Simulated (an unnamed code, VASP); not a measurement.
## Fe: VASP beside the unnamed code

```
Fe
1.0
     0.00000    1.77200    1.77200
     1.77200    0.00000    1.77200
     1.77200    1.77200    0.00000
Fe
1
Cartesian
  0.0000 0.0000 0.0000
```

Alike in both runs: task single point; functional PBE; k mesh 14 × 14 × 14; occupations fermi-dirac, width 0.1 eV; collinear spin.

```csv
,VASP,unnamed code
version,VASP 6.6.1,unnamed code
potentials or method,"VASP PAW PBE potentials, release 64 (Fe_sv)","PAW, plane waves, scalar-relativistic"
plane-wave cutoff (eV),690,420
valence electrons in the cell,16,16
```

The unnamed code gave:

* pressure (GPa): -9.2
* net moment per atom (μB): 1.24
* size of the moment on the site where the two differ most (μB): 1.26

**Question.** Which values does VASP return?

**Answer.** Pressure (GPa): -10.3; net moment per atom (μB): 1.25; size of the moment on the site where the two differ most (μB): 1.25.

Site moments also hang on the region over which each program counts them.

Run times:

- unnamed code: 2.8 s of wall time on 2 threads of an Arm Neoverse V1, started by `dft run input.yaml --threads 2 --pin off --max-ram 5120MiB --backend cpu --events-out ev --progress --plain --runs-dir out`.

Each run was timed once on a host shared with other jobs, which can slow it. A time includes anything else that the run computed. The unnamed code was a development build.
